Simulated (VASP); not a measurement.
# SnO (Pmmn) in VASP: single point with PBE

Aim: the single point of SnO with PBE.

Program: VASP 6.6.1. These are calculated values, not measurements. Logs are shortened: lines on timing, memory, paths and dates and some standing lists are left out, and cuts for length are marked.

### 1 The cell of the first run

It takes space group Pmmn (No. 59, orthorhombic). Conventional cell: a = 3.852 Å, b = 3.884 Å, c = 5.076 Å, α = 90.00°, β = 90.00°, γ = 90.00°. Within 3.0 Å of Sn (site symmetry mm2) lie 4 O at 2.25 to 2.26 Å. Within 3.0 Å of O (site symmetry mm2) lie 4 Sn at 2.25 to 2.26 Å and 4 O at 2.74 Å.

### 2 Single point, PBE

INCAR reads:

```
SYSTEM = SnO
PREC = Accurate ; ENCUT = 1340
EDIFF = 1E-6 ; ISMEAR = 0
SIGMA = 0.02 ; LREAL = .False.
LASPH = .True. ; NELM = 120
ALGO = Normal ; ISIF = 2
LWAVE = .False. ; LCHARG = .False.
GGA = PE ; NBANDS = 28
GGA_COMPAT = .False.
```

KPOINTS reads:

```
regular mesh
0
Gamma
  8 6 6
  0 0 0
```

POSCAR reads:

```
SnO
1.0
    3.8519306863      0.0000000000      0.0000000000
    0.0000000000      5.0756543127      0.0000000000
    0.0000000000      0.0000000000      3.8838389731
Sn O
2 2
Direct
    0.0000000000      0.2284164182      0.3750003323
    0.5000000000      0.7715835818     -0.1249996677
    0.0000000000      1.0015402704      0.8750006877
    0.5000000000     -0.0015402704      0.3750006877
```

Potentials or basis: VASP PAW PBE potentials, release 64 (Sn_d, O_h).

Run with:

```console
$ cat potpaw_PBE.64/Sn_d/POTCAR potpaw_PBE.64/O_h/POTCAR > POTCAR
$ mpirun -np 1 vasp_std > vasp.out
```

OUTCAR:

```text
SYSTEM = SnO
   PREC = Accurate
   ENCUT = 1340
   EDIFF = 1E-6
   ISMEAR = 0
   LREAL = .False.
   LASPH = .True.
   NELM = 120
   ISIF = 2
   GGA = PE

 ion  position               nearest neighbor table
   1  0.000  0.228  0.375-   4 2.25   4 2.25   3 2.26   3 2.26   2 3.59   2 3.59   2 3.59   2 3.59

   2  0.500  0.772  0.875-   3 2.25   3 2.25   4 2.26   4 2.26   1 3.59   1 3.59   1 3.59   1 3.59

   3  0.000  0.002  0.875-   2 2.25   2 2.25   1 2.26   1 2.26
   4  0.500  0.998  0.375-   1 2.25   1 2.25   2 2.26   2 2.26

  LATTYP: Found a simple orthorhombic cell.
 ALAT       =     3.8519306863
 B/A-ratio  =     1.0082837126
 C/A-ratio  =     1.3176909779

  Lattice vectors:

 A1 = (  -3.8519306863,   0.0000000000,   0.0000000000)
 A2 = (   0.0000000000,   0.0000000000,   3.8838389731)
 A3 = (   0.0000000000,   5.0756543127,   0.0000000000)

Analysis of symmetry for initial positions (statically):
=====================================================================
 Subroutine PRICEL returns:
 Original cell was already a primitive cell.

 Routine SETGRP: Setting up the symmetry group for a
 simple orthorhombic supercell.

 Subroutine GETGRP returns: Found  8 space group operations
 (whereof  2 operations were pure point group operations)
 out of a pool of  8 trial point group operations.

The static configuration has the point symmetry C_1h.
 The point group associated with its full space group is D_2h.

Analysis of symmetry for dynamics (positions and initial velocities):
=====================================================================
 Subroutine PRICEL returns:
 Original cell was already a primitive cell.

 Routine SETGRP: Setting up the symmetry group for a
 simple orthorhombic supercell.

 Subroutine GETGRP returns: Found  8 space group operations
 (whereof  2 operations were pure point group operations)
 out of a pool of  8 trial point group operations.

The dynamic configuration has the point symmetry C_1h.
 The point group associated with its full space group is D_2h.

 Subroutine INISYM returns: Found  8 space group operations
 (whereof  2 operations are pure point group operations),
 and found     1 'primitive' translations

----------------------------------------------------------------------------------------

                                     Primitive cell

  volume of cell :      75.9332

  direct lattice vectors                    reciprocal lattice vectors
     3.851930686  0.000000000  0.000000000     0.259610071  0.000000000  0.000000000
     0.000000000  5.075654313  0.000000000     0.000000000  0.197018934  0.000000000
     0.000000000  0.000000000  3.883838973     0.000000000  0.000000000  0.257477204

  length of vectors
     3.851930686  5.075654313  3.883838973     0.259610071  0.197018934  0.257477204

  position of ions in fractional coordinates (direct lattice)
     0.000000000  0.228416418  0.375000332
     0.500000000  0.771583582  0.875000332
     0.000000000  0.001540270  0.875000688
     0.500000000  0.998459730  0.375000688

  ion indices of the primitive-cell ions
   primitive index   ion index
                 1           1
                 2           2
                 3           3
                 4           4

----------------------------------------------------------------------------------------

 KPOINTS: regular mesh

Automatic generation of k-mesh.
 Grid dimensions read from file:
 generate k-points for:    8    6    6

 Generating k-lattice:

  Cartesian coordinates                     Fractional coordinates (reciprocal lattice)
     0.032451259  0.000000000  0.000000000     0.125000000  0.000000000  0.000000000
     0.000000000  0.032836489  0.000000000     0.000000000  0.166666667  0.000000000
     0.000000000  0.000000000  0.042912867     0.000000000  0.000000000  0.166666667

  Length of vectors
     0.032451259  0.032836489  0.042912867

  Shift w.r.t. Gamma in fractional coordinates (k-lattice)
     0.000000000  0.000000000  0.000000000

 Subroutine IBZKPT returns following result:
 ===========================================

 Found     80 irreducible k-points:

 Following reciprocal coordinates:
            Coordinates               Weight
  0.000000  0.000000  0.000000      1.000000
  0.125000  0.000000  0.000000      2.000000
  0.250000  0.000000  0.000000      2.000000
  0.375000  0.000000  0.000000      2.000000
  0.500000  0.000000  0.000000      1.000000
  0.000000  0.166667  0.000000      2.000000
[... 16 lines left out ...]
  0.250000  0.000000  0.166667      4.000000
  0.375000  0.000000  0.166667      4.000000
 [... further k-points ...]
   k-points           NKPTS =     80   k-points in BZ     NKDIM =     80   number of bands    NBANDS=     28
   number of dos      NEDOS =    301   number of ions     NIONS =      4
   total plane-waves  NPLWV = 147456
   dimension x,y,z NGX =    48 NGY =   64 NGZ =   48
   dimension x,y,z NGXF=    96 NGYF=  128 NGZF=   96
   ions per type =               2   2
   NGX,Y,Z   is equivalent  to a cutoff of  20.72, 20.96, 20.55 a.u.
   NGXF,Y,Z  is equivalent  to a cutoff of  41.43, 41.92, 41.09 a.u.
 SYSTEM =  SnO
   PREC   = accura    normal or accurate (medium, high low for compatibility)
   ISTART =      0    job   : 0-new  1-cont  2-samecut
   ICHARG =      2    charge: 1-file 2-atom 10-const
   ISPIN  =      1    spin polarized calculation?
   LNONCOLLINEAR =      F non collinear calculations
   LSORBIT =      F    spin-orbit coupling
   LASPH  =      T    aspherical Exc in radial PAW
   ENCUT  = 1340.0 eV  98.49 Ry    9.92 a.u.  11.50 15.15 11.59*2*pi/ulx,y,z
   NELM   =    120;   NELMIN=  2; NELMDL= -5     # of ELM steps
   EDIFF  = 0.1E-05   stopping-criterion for ELM
   LREAL  =      F    real-space projection
   EDIFFG = 0.1E-04   stopping-criterion for IOM
   NSW    =      0    number of steps for IOM
   IBRION =     -1    ionic relax: 0-MD 1-quasi-New 2-CG
   NFREE  =      0    steps in history (QN), initial steepest desc. (CG)
   ISIF   =      2    stress and relaxation
   ISYM   =      2    0-nonsym 1-usesym 2-fastsym
   POTIM  = 0.5000    time-step for ionic-motion
   TEBEG  =    0.0;   TEEND  =   0.0 temperature during run
   PSTRESS=    0.0 pullay stress
   NELECT =      40.0000    total number of electrons
   NUPDOWN=      -1.0000    fix difference up-down
   EMIN   =  10.00;   EMAX   =-10.00  energy-range for DOS
   EFERMI =   0.00;   METHOD = LEGACY
   ISMEAR =     0;   SIGMA  =   0.02  broadening in eV -4-tet -1-fermi 0-gaus
   EFERMI_NEDOS =   21; number of points for ismear=-14 and -15
   IALGO  =     38    algorithm
   IMIX   =      4    mixing-type and parameters
     AMIX     =   0.40;   BMIX     =  1.00
     AMIX_MAG =   1.60;   BMIX_MAG =  1.00
  volume/ion in A,a.u.               =      18.98       128.11
  Fermi-wavevector in a.u.,A,eV,Ry     =   1.322161  2.498522 23.784467  1.748109
  Thomas-Fermi vector in A             =   2.451862
   LORBIT       =      0    0 simple, 1 ext, 2 COOP (PROOUT), +10 PAW based schemes
   GGA     = PE    functional components
   LHFCALC =     F    Hartree Fock is set to
   AEXX    =    0.0000 exact exchange contribution
   IVDW    =     0    specifies the selected vdW correction
   LEPSILON=     F    determine dielectric tensor
   LRPA    =     F    only Hartree local field effects (RPA)
 non-spin polarized calculation
 Gauss-broadening in eV      SIGMA  =   0.02
  energy-cutoff  :     1340.00
  volume of cell :       75.93
 maximum number of plane-waves:      8522
 NGX is ok and might be reduce to    48

 number of electron      40.0000002 magnetization

 Free energy of the ion-electron system (eV)
  ---------------------------------------------------
  ext. energy  EPLUGINS =         0.00000000
  ---------------------------------------------------
  free energy    TOTEN  =       -22.74093444 eV

  energy without entropy =      -22.74093444  energy(sigma->0) =      -22.74093444

 E-fermi :   6.4348     XC(G=0):  -9.8146

 val. band max:        6.3176377221   @ k =   0.0000   0.0000   0.0000
 cond. band min:       6.8351186929   @ k =   0.5000   0.0000   0.5000
 fundamental gap:      0.5174809708
 Fermi energy:         6.4348453865

 k-point     1 :       0.0000    0.0000    0.0000
  band No.  band energies     occupation
      1     -15.4203      2.00000
      2     -15.0571      2.00000
      3     -15.0517      2.00000
      4     -15.0513      2.00000
      5     -15.0223      2.00000
      6     -15.0075      2.00000
[... 20 lines left out ...]
     27      13.2801      0.00000
     28      13.7939      0.00000

 k-point     2 :       0.1250    0.0000    0.0000
  band No.  band energies     occupation
      1     -15.4125      2.00000
      2     -15.0559      2.00000
      3     -15.0496      2.00000
      4     -15.0488      2.00000
      5     -15.0241      2.00000
      6     -15.0090      2.00000
[... 20 lines left out ...]
     27      13.4832      0.00000
     28      14.9351      0.00000

 k-point     3 :       0.2500    0.0000    0.0000
  band No.  band energies     occupation
      1     -15.3907      2.00000
      2     -15.1220      2.00000
      3     -15.0446      2.00000
      4     -15.0412      2.00000
      5     -15.0285      2.00000
      6     -15.0257      2.00000
[... 20 lines left out ...]
     27      13.7668      0.00000
     28      16.7718      0.00000

 k-point     4 :       0.3750    0.0000    0.0000
  band No.  band energies     occupation
      1     -15.3552      2.00000
      2     -15.2211      2.00000
      3     -15.0396      2.00000
      4     -15.0330      2.00000
      5     -15.0305      2.00000
      6     -15.0188      2.00000
[... 578 lines left out ...]
     27      14.5058      0.00000
     28      15.7565      0.00000

 k-point    23 :       0.2500    0.0000    0.1667
  band No.  band energies     occupation
      1     -15.3837      2.00000
      2     -15.1599      2.00000
      3     -15.0507      2.00000
      4     -15.0365      2.00000
      5     -15.0290      2.00000
      6     -15.0232      2.00000
[... 20 lines left out ...]
     27      14.9035      0.00000
     28      15.3110      0.00000

 k-point    24 :       0.3750    0.0000    0.1667
  band No.  band energies     occupation
      1     -15.3569      2.00000
      2     -15.2458      2.00000
      3     -15.0421      2.00000
      4     -15.0334      2.00000
      5     -15.0259      2.00000
      6     -15.0214      2.00000
[... 20 lines left out ...]
     27      14.4642      0.00000
     28      14.7134      0.00000

 [... further k-points ...]

------------------------ aborting loop because EDIFF is reached ----------------------------------------

  FORCE on cell =-STRESS in cart. coord.  units (eV):
  Direction    XX          YY          ZZ          XY          YZ          ZX
  --------------------------------------------------------------------------------------
  -------------------------------------------------------------------------------------
  Total        0.0698588      0.0712392      0.0478219      0.0000000      0.0000000      0.0000000
  in kB        1.4740089      1.5031337      1.0090342      0.0000000      0.0000000      0.0000000
  external PRESSURE =       1.3287256 kB  Pullay stress =       0.0000000 kB

 VOLUME and BASIS-vectors are now :
 -----------------------------------------------------------------------------
  energy-cutoff  :     1340.00
  volume of cell :       75.93
      direct lattice vectors                 reciprocal lattice vectors
     3.851930686  0.000000000  0.000000000     0.259610071  0.000000000  0.000000000
     0.000000000  5.075654313  0.000000000     0.000000000  0.197018934  0.000000000
     0.000000000  0.000000000  3.883838973     0.000000000  0.000000000  0.257477204

 POSITION                                       TOTAL-FORCE (eV/Angst)
 -----------------------------------------------------------------------------------
      0.00000      1.15936      1.45644         0.000000      0.069064      0.000000
      1.92597      3.91629      3.39836         0.000000     -0.069064      0.000000
      0.00000      0.00782      3.39836        -0.000000      0.000533      0.000000
      1.92597      5.06784      1.45644        -0.000000     -0.000533      0.000000
 -----------------------------------------------------------------------------------
    total drift:                                0.000000      0.000000     -0.005330

  FREE ENERGIE OF THE ION-ELECTRON SYSTEM (eV)
  ---------------------------------------------------
  free  energy   TOTEN  =       -22.7409344380 eV

  energy  without entropy=      -22.7409344380  energy(sigma->0) =      -22.74093444
```

It took 7.8 min on 1 thread of Intel Xeon Platinum 8559C (Emerald Rapids), shared host; peak memory 0.76 GiB.

What came out:

```
Free energy            : -22.7409 eV
Pressure               : 0.1 GPa
Largest force          : 0.069 eV/Å
Band gap on the k mesh : 0.52 eV (least direct gap 1.91 eV)
```

Forces in eV/Å, atoms in the order of the input:
```
Sn   0.000  0.069  0.000
Sn   0.000 -0.069  0.000
O    0.000  0.001  0.000
O    0.000 -0.001  0.000
```

Caveat: semilocal functionals underestimate gaps, and a narrow one can read as zero; spin-orbit coupling is left out, which moves the levels of the heavy elements.
